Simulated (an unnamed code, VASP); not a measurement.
# Ni3Ge in VASP and in the unnamed code

File INCAR:

```
ALGO = Fast
EDIFF = 1E-6
ENCUT = 520
GGA = PS
ISIF = 2
ISMEAR = 0
LASPH = T
LCHARG = T
LELF = T
LREAL = F
LVHAR = T
LWAVE = F
NBANDS = 30
NELM = 100
PREC = Accurate
SIGMA = 0.15
```

File KPOINTS:

```
k-points
0
Gamma
  14 14 14
```

Contents of POSCAR:

```
Ni3Ge
1.0
    3.5249142746      0.0000000000      0.0000000000
    0.0000000000      3.5249142746      0.0000000000
    0.0000000000      0.0000000000      3.5777879887
Ni Ge
3 1
Direct
    0.5000000000      0.0000000000      0.5000000000
    0.0000000000      0.5000000000      0.5000000000
    0.5000000000      0.5000000000      0.0000000000
    0.0000000000      0.0000000000      0.0000000000
```

Input for the unnamed code:

```yaml
crystal:
  lattice:
    - [3.5249142746, 0.0, 0.0]
    - [0.0, 3.5249142746, 0.0]
    - [0.0, 0.0, 3.5777879887]
  atoms:
    - { symbol: Ni, position: [0.5, 0.0, 0.5] }
    - { symbol: Ni, position: [0.0, 0.5, 0.5] }
    - { symbol: Ni, position: [0.5, 0.5, 0.0] }
    - { symbol: Ge, position: [0.0, 0.0, 0.0] }
basis:
  ecutwfc: 420
kpoints:
  mp_grid: { grid: [14, 14, 14] }
hamiltonian:
  xc: pbesol
scf:
  occupations: { method: gaussian, width: 0.15 }
output:
  forces: true
  stress: true
  eigenvalues: true
```

Change from the starting cell: strain +0.000 along x and y, +0.015 along z, atoms carried along.

Alike in both runs: task single point; functional PBEsol; k mesh 14 × 14 × 14; occupations gaussian, width 0.15 eV; no spin polarisation.

|  | VASP | unnamed code |
| --- | --- | --- |
| version | VASP 6.6.1 | unnamed code |
| potentials or method | VASP PAW PBE potentials, release 64 (Ni, Ge_d) | scalar-relativistic, plane waves, PAW |
| plane-wave cutoff (eV) | 520 | 420 |
| valence electrons in the cell | 44 | 68 |

```tsv
	VASP	unnamed code	unnamed code less VASP
gap on the k mesh at the Fermi level (eV)	none	none	-
pressure (GPa)	-2.7	-3.1	-0.39
traceless stress, the component that is largest in VASP (GPa)	-1.45	-1.48	-0.026
```

VASP's potentials were made for PBE, not for PBEsol. A gap of «none» marks a metal or a gap that the smearing closes. With one functional, cell and mesh, what is left measures potentials, basis and numerics. VASP's potentials hold 44 valence electrons a cell and the unnamed code's 68, so a difference there can come from the potentials and not from the codes.

Run times:

|  | VASP | unnamed code |
| --- | --- | --- |
| wall time | not given | 5.2 s |
| run on | 1 core | 2 threads |
| processor | Intel Xeon 6975P-C (Granite Rapids) | AMD EPYC 9R45 (Zen 5) |
| launch command | `mpirun -np 1 vasp_std > vasp.out` | `dft run input.yaml --threads 2 --pin off --max-ram 5120MiB --backend cpu --events-out ev --progress --plain --runs-dir out` |

Each run was timed once on a shared host, so it is rough. A time includes anything else that the run computed. The unnamed code was a development build. These times show the scale of the cost.
